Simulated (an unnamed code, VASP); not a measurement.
Y in VASP and in the unnamed code

```
Y
1.0
     0.00000    2.75419    2.75419
     2.75419    0.00000    2.75419
     2.75419    2.75419    0.00000
Y
1
Direct
  0.00000 0.00000 0.00000
```

Alike in both runs: task relaxation of cell and atoms; functional PBE; k mesh 14 × 14 × 14; occupations gaussian, width 0.1 eV; no spin polarisation.

|  | VASP | unnamed code |
| --- | --- | --- |
| version | VASP 6.6.1 | unnamed code |
| potentials or method | VASP PAW PBE potentials, release 64 (Y_sv), cutoff 600 eV | scalar-relativistic, plane waves, PAW |
| valence electrons in the cell | 11 | 11 |

The unnamed code gave:

```
gap on the k mesh at the Fermi level, each at its own relaxed structure (eV) : none
relaxed volume (Å³/atom)                                                     : 32.46
relaxed length of the cell vector where the two differ most in proportion (Å)              : 3.581
```

**Question.** Estimate VASP's values.

**Answer.** gap on the k mesh at the Fermi level, each at its own relaxed structure (eV): none; relaxed volume (Å³/atom): 32.35; relaxed length of the cell vector where the two differ most in proportion (Å): 3.577.

A gap of «none» marks a metal or a gap that the smearing closes.

Noted on VASP's run: the volume moved by over 15 %.

How long it took:

- unnamed code: 14 s of wall time on 1 thread of an AMD EPYC 7R43 (Zen 3), started by `dft run input.yaml --threads 1 --pin off --max-ram 2560MiB --backend cpu --events-out ev --progress --plain --runs-dir out`.

Each run was timed once on a shared host, so it is rough. The unnamed code's time covers its whole relaxation, of 6 steps. The unnamed code was a development build. These times show the scale of the cost.
